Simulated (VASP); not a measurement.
# Bi (R-3m) in VASP: notebook

Aim: see how the results for Bi move with the level of theory and the settings. Levels: r2SCAN, HSE06. Tasks: single point.

Everything below comes from runs of VASP 6.6.1. Logs are shortened: lines on timing, memory, paths and dates and some standing lists are left out, and cuts for length are marked.

## Step 1: The cell of the first run

It takes space group R-3m (No. 166, trigonal). The conventional cell has a = 4.535 Å, b = 4.535 Å, c = 11.814 Å, α = 90.00°, β = 90.00°, γ = 120.00°. Bi (site symmetry 3m) has 6 Bi at 3.06 to 3.52 Å within 4.0 Å.

## Step 2: Single point, r2SCAN

Contents of POSCAR:

```
Bi
1.0
    2.2675000000      1.3091417354      3.9380000000
   -2.2675000000      1.3091417354      3.9380000000
    0.0000000000     -2.6182834708      3.9380000000
Bi
2
Direct
    0.7660000000      0.7660000000      0.7660000000
    0.2340000000      0.2340000000      0.2340000000
```

Contents of INCAR.step1:

```
SYSTEM = Bi
ALGO = Normal ; EDIFF = 1E-4
ENCUT = 520 ; GGA = PE
ISMEAR = -1 ; LASPH = .True.
LCHARG = .False. ; LREAL = .False.
LWAVE = .True. ; NBANDS = 22
NELM = 60 ; PREC = Accurate
SIGMA = 0.05
```

Contents of INCAR.step2:

```
SYSTEM = Bi
ALGO = Normal ; EDIFF = 1E-7
ENCUT = 520 ; ISIF = 2
ISMEAR = -1 ; ISTART = 1
LASPH = .True. ; LCHARG = .False.
LMIXTAU = .True. ; LREAL = .False.
LWAVE = .False. ; METAGGA = R2SCAN
NBANDS = 22 ; NELM = 60
PREC = Accurate ; SIGMA = 0.05
```

Contents of KPOINTS:

```
k-points
0
Gamma
  7 7 7
  0 0 0
```

Potentials or basis: VASP PAW PBE potentials, release 64 (Bi_d).

Command:

```
$ cat potpaw_PBE.64/Bi_d/POTCAR > POTCAR
$ cp INCAR.step1 INCAR
$ mpirun -np 1 vasp_std > vasp.out
$ cp INCAR.step2 INCAR
$ mpirun -np 1 vasp_std > vasp.out
```

OUTCAR:

```text
SYSTEM = Bi
   EDIFF = 1E-7
   ENCUT = 520
   ISIF = 2
   ISMEAR = -1
   ISTART = 1
   LASPH = .True.
   LREAL = .False.
   METAGGA = R2SCAN
   NELM = 60
   PREC = Accurate

 ion  position               nearest neighbor table
   1  0.766  0.766  0.766-   2 3.06   2 3.06   2 3.06   2 3.52   2 3.52   2 3.52
   2  0.234  0.234  0.234-   1 3.06   1 3.06   1 3.06   1 3.52   1 3.52   1 3.52

  LATTYP: Found a trigonal (rhomboedric) cell.
 ALAT       =     4.7289800521
 COS(alpha) =     0.5401781303

  Lattice vectors:

 A1 = (   2.2675000000,   1.3091417354,   3.9380000000)
 A2 = (  -2.2675000000,   1.3091417354,   3.9380000000)
 A3 = (   0.0000000000,  -2.6182834708,   3.9380000000)

Analysis of symmetry for initial positions (statically):
=====================================================================
 Subroutine PRICEL returns:
 Original cell was already a primitive cell.

 Routine SETGRP: Setting up the symmetry group for a
 trigonal (rhombohedral) supercell.

 Subroutine GETGRP returns: Found 12 space group operations
 (whereof 12 operations were pure point group operations)
 out of a pool of 12 trial point group operations.

The static configuration has the point symmetry D_3d.

Analysis of symmetry for dynamics (positions and initial velocities):
=====================================================================
 Subroutine PRICEL returns:
 Original cell was already a primitive cell.

 Routine SETGRP: Setting up the symmetry group for a
 trigonal (rhombohedral) supercell.

 Subroutine GETGRP returns: Found 12 space group operations
 (whereof 12 operations were pure point group operations)
 out of a pool of 12 trial point group operations.

The dynamic configuration has the point symmetry D_3d.

 Subroutine INISYM returns: Found 12 space group operations
 (whereof 12 operations are pure point group operations),
 and found     1 'primitive' translations

----------------------------------------------------------------------------------------

                                     Primitive cell

  volume of cell :      70.1392

  direct lattice vectors                    reciprocal lattice vectors
     2.267500000  1.309141735  3.938000000     0.220507166  0.127309872  0.084645336
    -2.267500000  1.309141735  3.938000000    -0.220507166  0.127309872  0.084645336
     0.000000000 -2.618283471  3.938000000     0.000000000 -0.254619744  0.084645336

  length of vectors
     4.728980052  4.728980052  4.728980052     0.268320791  0.268320791  0.268320791

  position of ions in fractional coordinates (direct lattice)
     0.766000000  0.766000000  0.766000000
     0.234000000  0.234000000  0.234000000

  ion indices of the primitive-cell ions
   primitive index   ion index
                 1           1
                 2           2

----------------------------------------------------------------------------------------

 KPOINTS: k-points

Automatic generation of k-mesh.
 Grid dimensions read from file:
 generate k-points for:    7    7    7

 Generating k-lattice:

  Cartesian coordinates                     Fractional coordinates (reciprocal lattice)
     0.031501024  0.018187125  0.012092191     0.142857143 -0.000000000  0.000000000
    -0.031501024  0.018187125  0.012092191    -0.000000000  0.142857143  0.000000000
     0.000000000 -0.036374249  0.012092191     0.000000000  0.000000000  0.142857143

  Length of vectors
     0.038331542  0.038331542  0.038331542

  Shift w.r.t. Gamma in fractional coordinates (k-lattice)
     0.000000000  0.000000000  0.000000000

 Subroutine IBZKPT returns following result:
 ===========================================

 Found     44 irreducible k-points:

 Following reciprocal coordinates:
            Coordinates               Weight
  0.000000  0.000000  0.000000      1.000000
  0.142857  0.000000  0.000000      6.000000
  0.285714  0.000000  0.000000      6.000000
  0.428571 -0.000000  0.000000      6.000000
  0.142857  0.142857  0.000000      6.000000
  0.285714  0.142857  0.000000     12.000000
[... 16 lines left out ...]
  0.285714  0.285714  0.142857      6.000000
  0.428571  0.285714  0.142857     12.000000
 [... further k-points ...]
   k-points           NKPTS =     44   k-points in BZ     NKDIM =     44   number of bands    NBANDS=     22
   number of dos      NEDOS =    301   number of ions     NIONS =      2
   total plane-waves  NPLWV =  46656
   dimension x,y,z NGX =    36 NGY =   36 NGZ =   36
   dimension x,y,z NGXF=    72 NGYF=   72 NGZF=   72
   ions per type =               2
   NGX,Y,Z   is equivalent  to a cutoff of  12.66, 12.66, 12.66 a.u.
   NGXF,Y,Z  is equivalent  to a cutoff of  25.31, 25.31, 25.31 a.u.
 SYSTEM =  Bi
   PREC   = accura    normal or accurate (medium, high low for compatibility)
   ISTART =      1    job   : 0-new  1-cont  2-samecut
   ICHARG =      0    charge: 1-file 2-atom 10-const
   ISPIN  =      1    spin polarized calculation?
   LNONCOLLINEAR =      F non collinear calculations
   LSORBIT =      F    spin-orbit coupling
   LASPH  =      T    aspherical Exc in radial PAW
   ENCUT  =  520.0 eV  38.22 Ry    6.18 a.u.   8.79  8.79  8.79*2*pi/ulx,y,z
   NELM   =     60;   NELMIN=  2; NELMDL=  0     # of ELM steps
   EDIFF  = 0.1E-06   stopping-criterion for ELM
   LREAL  =      F    real-space projection
   EDIFFG = 0.1E-05   stopping-criterion for IOM
   NSW    =      0    number of steps for IOM
   IBRION =     -1    ionic relax: 0-MD 1-quasi-New 2-CG
   NFREE  =      0    steps in history (QN), initial steepest desc. (CG)
   ISIF   =      2    stress and relaxation
   ISYM   =      2    0-nonsym 1-usesym 2-fastsym
   POTIM  = 0.5000    time-step for ionic-motion
   TEBEG  =    0.0;   TEEND  =   0.0 temperature during run
   PSTRESS=    0.0 pullay stress
   NELECT =      30.0000    total number of electrons
   NUPDOWN=      -1.0000    fix difference up-down
   EMIN   =  10.00;   EMAX   =-10.00  energy-range for DOS
   EFERMI =   0.00;   METHOD = LEGACY
   ISMEAR =    -1;   SIGMA  =   0.05  broadening in eV -4-tet -1-fermi 0-gaus
   EFERMI_NEDOS =   21; number of points for ismear=-14 and -15
   IALGO  =     38    algorithm
   IMIX   =      4    mixing-type and parameters
     AMIX     =   0.40;   BMIX     =  1.00
     AMIX_MAG =   1.60;   BMIX_MAG =  1.00
  volume/ion in A,a.u.               =      35.07       236.66
  Fermi-wavevector in a.u.,A,eV,Ry     =   1.233469  2.330919 20.700530  1.521446
  Thomas-Fermi vector in A             =   2.368198
   LORBIT       =      0    0 simple, 1 ext, 2 COOP (PROOUT), +10 PAW based schemes
   METAGGA = R2SCAN    functional components
   LHFCALC =     F    Hartree Fock is set to
   AEXX    =    0.0000 exact exchange contribution
   IVDW    =     0    specifies the selected vdW correction
   LEPSILON=     F    determine dielectric tensor
   LRPA    =     F    only Hartree local field effects (RPA)
 non-spin polarized calculation
  energy-cutoff  :      520.00
  volume of cell :       70.14
 maximum number of plane-waves:      1911
   NGX = 17   NGY = 17   NGZ = 17

 number of electron      30.0000004 magnetization

 Free energy of the ion-electron system (eV)
  ---------------------------------------------------
  ext. energy  EPLUGINS =         0.00000000
  ---------------------------------------------------
  free energy    TOTEN  =      -117.00999194 eV

  energy without entropy =     -117.00916597  energy(sigma->0) =     -117.00957896

 E-fermi :   6.2791     XC(G=0): -10.2207

 val. band max:        6.1271351987   @ k =   0.4286   0.2857   0.2857
 cond. band min:       6.4206694474   @ k =   0.4286  -0.0000   0.0000
 fundamental gap:      0.2935342487
 Fermi energy:         6.2790812394

 k-point     1 :       0.0000    0.0000    0.0000
  band No.  band energies     occupation
      1     -17.3676      2.00000
      2     -17.3676      2.00000
      3     -17.1999      2.00000
      4     -17.1999      2.00000
      5     -17.1788      2.00000
      6     -16.9921      2.00000
[... 14 lines left out ...]
     21      12.4932      0.00000
     22      13.0695      0.00000

 k-point     2 :       0.1429    0.0000    0.0000
  band No.  band energies     occupation
      1     -17.3516      2.00000
      2     -17.3470      2.00000
      3     -17.1928      2.00000
      4     -17.1873      2.00000
      5     -17.1679      2.00000
      6     -17.0032      2.00000
[... 14 lines left out ...]
     21      12.7275      0.00000
     22      14.4690      0.00000

 k-point     3 :       0.2857    0.0000    0.0000
  band No.  band energies     occupation
      1     -17.3099      2.00000
      2     -17.2893      2.00000
      3     -17.1768      2.00000
      4     -17.1531      2.00000
      5     -17.1354      2.00000
      6     -17.0400      2.00000
[... 14 lines left out ...]
     21      13.7652      0.00000
     22      16.9155      0.00000

 k-point     4 :       0.4286   -0.0000    0.0000
  band No.  band energies     occupation
      1     -17.2669      2.00000
      2     -17.2097      2.00000
      3     -17.1628      2.00000
      4     -17.1154      2.00000
      5     -17.1093      2.00000
      6     -17.0725      2.00000
[... 14 lines left out ...]
     21      15.4959      0.00000
     22      16.0962      0.00000

 k-point     5 :       0.1429    0.1429    0.0000
  band No.  band energies     occupation
      1     -17.3649      2.00000
      2     -17.3257      2.00000
      3     -17.1987      2.00000
      4     -17.1809      2.00000
      5     -17.1631      2.00000
      6     -17.0078      2.00000
[... 14 lines left out ...]
     21      13.2991      0.00000
     22      13.7824      0.00000

 k-point     6 :       0.2857    0.1429    0.0000
  band No.  band energies     occupation
      1     -17.3446      2.00000
      2     -17.2764      2.00000
      3     -17.1875      2.00000
      4     -17.1624      2.00000
      5     -17.1357      2.00000
      6     -17.0371      2.00000
[... 14 lines left out ...]
     21      14.1633      0.00000
     22      15.3268      0.00000

 k-point     7 :       0.4286    0.1429    0.0000
  band No.  band energies     occupation
      1     -17.3006      2.00000
      2     -17.2194      2.00000
      3     -17.1575      2.00000
      4     -17.1473      2.00000
      5     -17.0950      2.00000
      6     -17.0830      2.00000
[... 324 lines left out ...]
      6     -17.0779      2.00000
[... 14 lines left out ...]
     21      15.3162      0.00000
     22      17.1358      0.00000

 k-point    21 :      -0.2857    0.1429    0.1429
  band No.  band energies     occupation
      1     -17.3041      2.00000
      2     -17.1954      2.00000
      3     -17.1795      2.00000
      4     -17.1233      2.00000
      5     -17.1034      2.00000
      6     -17.0660      2.00000
[... 14 lines left out ...]
     21      15.9777      0.00000
     22      16.5856      0.00000

 k-point    22 :      -0.1429    0.1429    0.1429
  band No.  band energies     occupation
      1     -17.3462      2.00000
      2     -17.2668      2.00000
      3     -17.1946      2.00000
      4     -17.1479      2.00000
      5     -17.1316      2.00000
      6     -17.0442      2.00000
[... 14 lines left out ...]
     21      14.2826      0.00000
     22      15.5462      0.00000

 k-point    23 :       0.2857    0.2857    0.1429
  band No.  band energies     occupation
      1     -17.3479      2.00000
      2     -17.2867      2.00000
      3     -17.1925      2.00000
      4     -17.1661      2.00000
      5     -17.1490      2.00000
      6     -17.0199      2.00000
[... 14 lines left out ...]
     21      14.4056      0.00000
     22      15.0644      0.00000

 k-point    24 :       0.4286    0.2857    0.1429
  band No.  band energies     occupation
      1     -17.3298      2.00000
      2     -17.2489      2.00000
      3     -17.1825      2.00000
      4     -17.1498      2.00000
      5     -17.1279      2.00000
      6     -17.0405      2.00000
[... 14 lines left out ...]
     21      15.0627      0.00000
     22      15.8623      0.00000

 [... further k-points ...]

------------------------ aborting loop because EDIFF is reached ----------------------------------------

  FORCE on cell =-STRESS in cart. coord.  units (eV):
  Direction    XX          YY          ZZ          XY          YZ          ZX
  --------------------------------------------------------------------------------------
  -------------------------------------------------------------------------------------
  Total        0.4707108      0.4707108      0.5691084      0.0000000      0.0000000      0.0000000
  in kB       10.7523599     10.7523599     13.0000385      0.0000000      0.0000000      0.0000000
  external PRESSURE =      11.5015861 kB  Pullay stress =       0.0000000 kB

 VOLUME and BASIS-vectors are now :
 -----------------------------------------------------------------------------
  energy-cutoff  :      520.00
  volume of cell :       70.14
      direct lattice vectors                 reciprocal lattice vectors
     2.267500000  1.309141735  3.938000000     0.220507166  0.127309872  0.084645336
    -2.267500000  1.309141735  3.938000000    -0.220507166  0.127309872  0.084645336
     0.000000000 -2.618283471  3.938000000     0.000000000 -0.254619744  0.084645336

 POSITION                                       TOTAL-FORCE (eV/Angst)
 -----------------------------------------------------------------------------------
      0.00000      0.00000      9.04952         0.000000      0.000000     -0.028855
      0.00000      0.00000      2.76448         0.000000      0.000000      0.028855
 -----------------------------------------------------------------------------------
    total drift:                               -0.000000      0.000000     -0.000000

  FREE ENERGIE OF THE ION-ELECTRON SYSTEM (eV)
  ---------------------------------------------------
  free  energy   TOTEN  =      -117.0099919443 eV

  energy  without entropy=     -117.0091659663  energy(sigma->0) =     -117.00957896
```

It took 4.1 min on 1 thread of Intel Xeon 8259CL, shared host; peak memory 0.24 GiB.

Results:

| Item | Value |
| --- | --- |
| Free energy | -117.0100 eV |
| Pressure | 1.2 GPa |
| Largest force | 0.029 eV/Å |

Forces in eV/Å, atoms in the order of the input:
```
Bi   0.000  0.000 -0.029
Bi   0.000  0.000  0.029
```

Caveat: the PAW data sets were made with another functional, which shifts forces and pressure a little; spin-orbit coupling is left out, which moves the levels of the heavy elements.

## Step 3: Single point, r2SCAN

This run uses another cell than the first one, of 35.77 Å³/atom.

Contents of POSCAR:

```
Bi
1.0
    2.2825169939      1.3178118009      3.9640802302
   -2.2825169939      1.3178118009      3.9640802302
    0.0000000000     -2.6356236018      3.9640802302
Bi
2
Direct
    0.7660000000      0.7660000000      0.7660000000
    0.2340000000      0.2340000000      0.2340000000
```

Contents of INCAR.step1:

```
ALGO = Normal ; EDIFF = 1E-4
ENCUT = 520 ; GGA = PE
ISMEAR = -1 ; LASPH = T
LCHARG = F ; LREAL = F
LWAVE = T ; NBANDS = 22
NELM = 60 ; PREC = Accurate
SIGMA = 0.05
```

Contents of INCAR.step2:

```
ALGO = Normal ; EDIFF = 1E-7
ENCUT = 520 ; ISIF = 2
ISMEAR = -1 ; ISTART = 1
LASPH = T ; LCHARG = F
LMIXTAU = T ; LREAL = F
LWAVE = F ; METAGGA = R2SCAN
NBANDS = 22 ; NELM = 60
PREC = Accurate ; SIGMA = 0.05
```

Contents of KPOINTS:

```
k-points
0
Gamma
  7 7 7
```

Potentials or basis: VASP PAW PBE potentials, release 64 (Bi_d).

Command:

```
$ cat potpaw_PBE.64/Bi_d/POTCAR > POTCAR
$ cp INCAR.step1 INCAR
$ mpirun -np 1 vasp_std > vasp.out
$ cp INCAR.step2 INCAR
$ mpirun -np 1 vasp_std > vasp.out
```

Run time: 3.7 min. Hardware: 1 thread of Intel Xeon 8259CL, shared host; peak memory 0.24 GiB.

The run converged. Its results:

- Free energy: -117.0162 eV
- Pressure: 0.1 GPa
- Largest force: 0.063 eV/Å

Forces on the atoms (eV/Å):
```
Bi   0.000  0.000  0.063
Bi   0.000  0.000 -0.063
```

Stress tensor (GPa, compression positive):
```
0.02 0.00 0.00
0.00 0.02 0.00
0.00 0.00 0.41
```

Levels at points of the mesh, in eV from the Fermi level:
| k point | band 12 | band 13 | band 14 | band 15 | band 16 | band 17 | band 18 | band 19 |
| --- | --- | --- | --- | --- | --- | --- | --- | --- |
| (0.00, 0.00, 0.00) | -7.67 | -1.56 | -1.34 | -1.34 | 2.59 | 3.07 | 3.07 | 6.11 |

Caveat: the PAW data sets were made with another functional, which shifts forces and pressure a little; spin-orbit coupling is left out, which moves the levels of the heavy elements.

[end of part 1 of 2]
